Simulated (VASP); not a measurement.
# Nd2AlO (Fd-3m) in VASP: relaxation of cell and atoms with PBE

Aim: the relaxation of cell and atoms of Nd2AlO with PBE.

All numbers are computed with VASP 6.6.1; they aren't measurements. Logs are shortened: lines on timing, memory, paths and dates and some standing lists are left out, and cuts for length are marked.

**1. The cell of the first run**

The structure is cubic, space group Fd-3m (No. 227). Conventional cell: a = 10.325 Å, b = 10.325 Å, c = 10.325 Å, α = 90.00°, β = 90.00°, γ = 90.00°. Within 3.0 Å of Nd (site symmetry -3m) lie 2 O at 2.24 Å. Al (site symmetry -43m) has 12 Nd at 4.28 Å and 4 Al at 4.47 Å and 10 O at 4.47 to 5.16 Å within 5.6 Å. Within 3.0 Å of O (site symmetry -43m) lie 4 Nd at 2.24 Å.

The cell was built from a structure type or drawn by symmetry, and may not be a known phase.

**2. Relaxation of cell and atoms, PBE**

The input, INCAR:

```
ALGO = Normal
EDIFF = 1E-7
EDIFFG = -0.01
ENCUT = 600
GGA = PE
GGA_COMPAT = False
IBRION = 2
ISIF = 3
ISMEAR = 0
LASPH = True
LCHARG = False
LMAXMIX = 6
LREAL = False
LWAVE = False
NELM = 200
NELMIN = 4
NSW = 100
PREC = Accurate
SIGMA = 0.1
```

The input, KPOINTS:

```
k-points
0
Gamma
  6 6 6
```

The input, POSCAR:

```
Nd2AlO
1.0
    0.0000000000      5.1624487578      5.1624487578
    5.1624487578      0.0000000000      5.1624487578
    5.1624487578      5.1624487578      0.0000000000
Nd Al O
4 2 2
Direct
    0.6250000000      0.6250000000      0.6250000000
    0.6250000000      0.6250000000      0.1250000000
    0.6250000000      0.1250000000      0.6250000000
    0.1250000000      0.6250000000      0.6250000000
    0.2500000000      0.2500000000      0.2500000000
    0.0000000000      0.0000000000      0.0000000000
    0.7500000000      0.7500000000      0.7500000000
    0.5000000000      0.5000000000      0.5000000000
```

Potentials or basis: VASP PAW PBE potentials, release 64 (Nd_3, Al, O), 4f in core.

The run is started by

```console
$ cat potpaw_PBE.64/Nd_3/POTCAR potpaw_PBE.64/Al/POTCAR potpaw_PBE.64/O/POTCAR > POTCAR
$ mpirun -np 1 vasp_std > vasp.out
```

OUTCAR:

```text
EDIFF = 1E-7
   EDIFFG = -0.01
   ENCUT = 600
   GGA = PE
   IBRION = 2
   ISIF = 3
   ISMEAR = 0
   LASPH = True
   LREAL = False
   NELM = 200
   NELMIN = 4
   NSW = 100
   PREC = Accurate

 ion  position               nearest neighbor table
   1  0.625  0.625  0.625-   7 2.24   8 2.24   4 3.65   2 3.65   3 3.65   2 3.65   3 3.65   4 3.65

   2  0.625  0.625  0.125-   7 2.24   8 2.24   1 3.65   1 3.65   3 3.65   4 3.65   3 3.65   4 3.65

   3  0.625  0.125  0.625-   7 2.24   8 2.24   1 3.65   2 3.65   1 3.65   2 3.65   4 3.65   4 3.65

   4  0.125  0.625  0.625-   7 2.24   8 2.24   1 3.65   2 3.65   3 3.65   1 3.65   2 3.65   3 3.65

   5  0.250  0.250  0.250-
   6  0.000  0.000  0.000-
   7  0.750  0.750  0.750-   1 2.24   2 2.24   3 2.24   4 2.24
   8  0.500  0.500  0.500-   1 2.24   2 2.24   3 2.24   4 2.24

  LATTYP: Found a face centered cubic cell.
 ALAT       =    10.3248975156

  Lattice vectors:

 A1 = (   0.0000000000,   5.1624487578,   5.1624487578)
 A2 = (   5.1624487578,   0.0000000000,   5.1624487578)
 A3 = (   5.1624487578,   5.1624487578,   0.0000000000)

Analysis of symmetry for initial positions (statically):
=====================================================================
 Subroutine PRICEL returns:
 Original cell was already a primitive cell.

 Routine SETGRP: Setting up the symmetry group for a
 face centered cubic supercell.

 Subroutine GETGRP returns: Found 48 space group operations
 (whereof 24 operations were pure point group operations)
 out of a pool of 48 trial point group operations.

The static configuration has the point symmetry T_d .
 The point group associated with its full space group is O_h .

Analysis of symmetry for dynamics (positions and initial velocities):
=====================================================================
 Subroutine PRICEL returns:
 Original cell was already a primitive cell.

 Routine SETGRP: Setting up the symmetry group for a
 face centered cubic supercell.

 Subroutine GETGRP returns: Found 48 space group operations
 (whereof 24 operations were pure point group operations)
 out of a pool of 48 trial point group operations.

The dynamic configuration has the point symmetry T_d .
 The point group associated with its full space group is O_h .

 Subroutine INISYM returns: Found 48 space group operations
 (whereof 24 operations are pure point group operations),
 and found     1 'primitive' translations

----------------------------------------------------------------------------------------

                                     Primitive cell

  volume of cell :     275.1676

  direct lattice vectors                    reciprocal lattice vectors
     0.000000000  5.162448758  5.162448758    -0.096853262  0.096853262  0.096853262
     5.162448758  0.000000000  5.162448758     0.096853262 -0.096853262  0.096853262
     5.162448758  5.162448758  0.000000000     0.096853262  0.096853262 -0.096853262

  length of vectors
     7.300805048  7.300805048  7.300805048     0.167754770  0.167754770  0.167754770

  position of ions in fractional coordinates (direct lattice)
     0.625000000  0.625000000  0.625000000
     0.625000000  0.625000000  0.125000000
     0.625000000  0.125000000  0.625000000
     0.125000000  0.625000000  0.625000000
     0.250000000  0.250000000  0.250000000
     0.000000000  0.000000000  0.000000000
     0.750000000  0.750000000  0.750000000
     0.500000000  0.500000000  0.500000000

  ion indices of the primitive-cell ions
   primitive index   ion index
                 1           1
                 2           2
                 3           3
                 4           4
                 5           5
                 6           6
                 7           7
                 8           8

----------------------------------------------------------------------------------------

 KPOINTS: k-points

Automatic generation of k-mesh.
 Grid dimensions read from file:
 generate k-points for:    6    6    6

 Generating k-lattice:

  Cartesian coordinates                     Fractional coordinates (reciprocal lattice)
    -0.016142210  0.016142210  0.016142210     0.166666667  0.000000000  0.000000000
     0.016142210 -0.016142210  0.016142210     0.000000000  0.166666667  0.000000000
     0.016142210  0.016142210 -0.016142210     0.000000000  0.000000000  0.166666667

  Length of vectors
     0.027959128  0.027959128  0.027959128

  Shift w.r.t. Gamma in fractional coordinates (k-lattice)
     0.000000000  0.000000000  0.000000000

 Subroutine IBZKPT returns following result:
 ===========================================

 Found     16 irreducible k-points:

 Following reciprocal coordinates:
            Coordinates               Weight
  0.000000  0.000000  0.000000      1.000000
  0.166667  0.000000  0.000000      8.000000
  0.333333  0.000000  0.000000      8.000000
  0.500000  0.000000  0.000000      4.000000
  0.166667  0.166667  0.000000      6.000000
  0.333333  0.166667  0.000000     24.000000
[... 8 lines left out ...]
 -0.333333  0.333333  0.166667     24.000000
 -0.333333  0.500000  0.166667     12.000000
   k-points           NKPTS =     16   k-points in BZ     NKDIM =     16   number of bands    NBANDS=     37
   number of dos      NEDOS =    301   number of ions     NIONS =      8
   total plane-waves  NPLWV = 216000
   dimension x,y,z NGX =    60 NGY =   60 NGZ =   60
   dimension x,y,z NGXF=   120 NGYF=  120 NGZF=  120
   ions per type =               4   2   2
   NGX,Y,Z   is equivalent  to a cutoff of  13.66, 13.66, 13.66 a.u.
   NGXF,Y,Z  is equivalent  to a cutoff of  27.33, 27.33, 27.33 a.u.
 SYSTEM =  unknown system
   PREC   = accura    normal or accurate (medium, high low for compatibility)
   ISTART =      0    job   : 0-new  1-cont  2-samecut
   ICHARG =      2    charge: 1-file 2-atom 10-const
   ISPIN  =      1    spin polarized calculation?
   LNONCOLLINEAR =      F non collinear calculations
   LSORBIT =      F    spin-orbit coupling
   LASPH  =      T    aspherical Exc in radial PAW
   ENCUT  =  600.0 eV  44.10 Ry    6.64 a.u.  14.58 14.58 14.58*2*pi/ulx,y,z
   NELM   =    200;   NELMIN=  4; NELMDL= -5     # of ELM steps
   EDIFF  = 0.1E-06   stopping-criterion for ELM
   LREAL  =      F    real-space projection
   EDIFFG = -.1E-01   stopping-criterion for IOM
   NSW    =    100    number of steps for IOM
   IBRION =      2    ionic relax: 0-MD 1-quasi-New 2-CG
   NFREE  =      1    steps in history (QN), initial steepest desc. (CG)
   ISIF   =      3    stress and relaxation
   ISYM   =      2    0-nonsym 1-usesym 2-fastsym
   POTIM  = 0.5000    time-step for ionic-motion
   TEBEG  =    0.0;   TEEND  =   0.0 temperature during run
   PSTRESS=    0.0 pullay stress
   NELECT =      62.0000    total number of electrons
   NUPDOWN=      -1.0000    fix difference up-down
   EMIN   =  10.00;   EMAX   =-10.00  energy-range for DOS
   EFERMI =   0.00;   METHOD = LEGACY
   ISMEAR =     0;   SIGMA  =   0.10  broadening in eV -4-tet -1-fermi 0-gaus
   EFERMI_NEDOS =   21; number of points for ismear=-14 and -15
   IALGO  =     38    algorithm
   IMIX   =      4    mixing-type and parameters
     AMIX     =   0.40;   BMIX     =  1.00
     AMIX_MAG =   1.60;   BMIX_MAG =  1.00
  volume/ion in A,a.u.               =      34.40       232.12
  Fermi-wavevector in a.u.,A,eV,Ry     =   0.996184  1.882515 13.502189  0.992383
  Thomas-Fermi vector in A             =   2.128255
   LORBIT       =      0    0 simple, 1 ext, 2 COOP (PROOUT), +10 PAW based schemes
   GGA     = PE    functional components
   LHFCALC =     F    Hartree Fock is set to
   AEXX    =    0.0000 exact exchange contribution
   IVDW    =     0    specifies the selected vdW correction
   LEPSILON=     F    determine dielectric tensor
   LRPA    =     F    only Hartree local field effects (RPA)
 conjugate gradient relaxation of ions
 non-spin polarized calculation
 Gauss-broadening in eV      SIGMA  =   0.10
  energy-cutoff  :      600.00
  volume of cell :      275.17
 maximum number of plane-waves:      9257
 NGX is ok and might be reduce to    60
   NGX = 29   NGY = 29   NGZ = 29

--------------------------------------- Ionic step        1  -------------------------------------------

 number of electron      61.9999995 magnetization

 Free energy of the ion-electron system (eV)
  ---------------------------------------------------
  ext. energy  EPLUGINS =         0.00000000
  ---------------------------------------------------
  free energy    TOTEN  =       -41.75058348 eV

  energy without entropy =      -41.67551328  energy(sigma->0) =      -41.71304838

------------------------ aborting loop because EDIFF is reached ----------------------------------------

  FORCE on cell =-STRESS in cart. coord.  units (eV):
  Direction    XX          YY          ZZ          XY          YZ          ZX
  --------------------------------------------------------------------------------------
  -------------------------------------------------------------------------------------
  Total        0.7208788      0.7208788      0.7208788      0.0000000      0.0000000      0.0000000
  in kB        4.1973536      4.1973536      4.1973536      0.0000000      0.0000000      0.0000000
  external PRESSURE =       4.1973536 kB  Pullay stress =       0.0000000 kB
[... 69 lines left out ...]
  energy  without entropy=      -41.6774510850  energy(sigma->0) =      -41.71538079

--------------------------------------- Ionic step        3  -------------------------------------------

 number of electron      61.9999997 magnetization

 Free energy of the ion-electron system (eV)
  ---------------------------------------------------
  ext. energy  EPLUGINS =         0.00000000
  ---------------------------------------------------
  free energy    TOTEN  =       -41.75387280 eV

  energy without entropy =      -41.67824648  energy(sigma->0) =      -41.71605964

 E-fermi :   2.1334     XC(G=0):  -8.2436

 val. band max:        2.1286925617   @ k =   0.5000   0.1667   0.0000
 cond. band min:       2.1456204271   @ k =  -0.1667   0.1667   0.0000
 fundamental gap:      0.0169278654
 Fermi energy:         2.1334402915

 k-point     1 :       0.0000    0.0000    0.0000
  band No.  band energies     occupation
      1     -36.6682      2.00000
      2     -36.5473      2.00000
      3     -36.5473      2.00000
      4     -36.5473      2.00000
      5     -21.1390      2.00000
      6     -18.1243      2.00000
[... 664 lines left out ...]
  FREE ENERGIE OF THE ION-ELECTRON SYSTEM (eV)
  ---------------------------------------------------
  free  energy   TOTEN  =       -41.7538728017 eV

  energy  without entropy=      -41.6782464799  energy(sigma->0) =      -41.71605964

 reached required accuracy - stopping structural energy minimisation
```

Wall time 8 min (1 thread of Intel Xeon 6975P-C (Granite Rapids), shared host); peak memory 0.65 GiB.

Results:

- Free energy: -41.7539 eV
- Relaxed volume: 34.71 Å³/atom
- Relaxed cell: a = 7.323 Å, b = 7.323 Å, c = 7.323 Å, α = 60.00°, β = 60.00°, γ = 60.00°
- Space group after relaxing (to 0.1 Å): Fd-3m (No. 227)
- Energy gained by relaxing: 0.4 meV/atom
- Ionic steps: 3
- Pressure after relaxing: 0.0 GPa
- Band gap on the k mesh: zero (bands 31 and 32 overlap by 0.33 eV)

Step by step:
```csv
step,energy change (eV),largest force (eV/Å),pressure (GPa),volume (Å³)
1,0.0000,0.0000,0.42,275.17
2,-0.0027,0.0000,-0.17,278.77
3,-0.0033,0.0000,0.00,277.71
```

Final structure:
```cif
data_structure
_symmetry_space_group_name_H-M 'P 1'
_symmetry_Int_Tables_number 1
_cell_length_a 7.3232
_cell_length_b 7.3232
_cell_length_c 7.3232
_cell_angle_alpha 60.000
_cell_angle_beta 60.000
_cell_angle_gamma 60.000
_cell_volume 277.71
loop_
_atom_site_label
_atom_site_type_symbol
_atom_site_fract_x
_atom_site_fract_y
_atom_site_fract_z
_atom_site_occupancy
Nd1 Nd 0.62500 0.62500 0.62500 1
Nd2 Nd 0.62500 0.62500 0.12500 1
Nd3 Nd 0.62500 0.12500 0.62500 1
Nd4 Nd 0.12500 0.62500 0.62500 1
Al1 Al 0.25000 0.25000 0.25000 1
Al2 Al 0.00000 0.00000 0.00000 1
O1 O 0.75000 0.75000 0.75000 1
O2 O 0.50000 0.50000 0.50000 1
```

Levels at points of the mesh, in eV from the Fermi level:
| k point | band 29 | band 30 | band 31 | band 32 | band 33 | band 34 |
| --- | --- | --- | --- | --- | --- | --- |
| (0.00, 0.00, 0.00) | -1.16 | -0.21 | -0.21 | 0.30 | 0.30 | 0.30 |
| (0.50, 0.00, 0.00) | -0.58 | -0.14 | -0.14 | -0.04 | -0.04 | 0.81 |
| (0.50, 0.50, 0.00) | -1.00 | -1.00 | 0.15 | 0.15 | 0.83 | 0.83 |

Caveat: spin-orbit coupling is left out, which moves the levels of the heavy elements; the 4f electrons are frozen in the core, so they carry no moment and show no levels; the run has no spin polarisation.
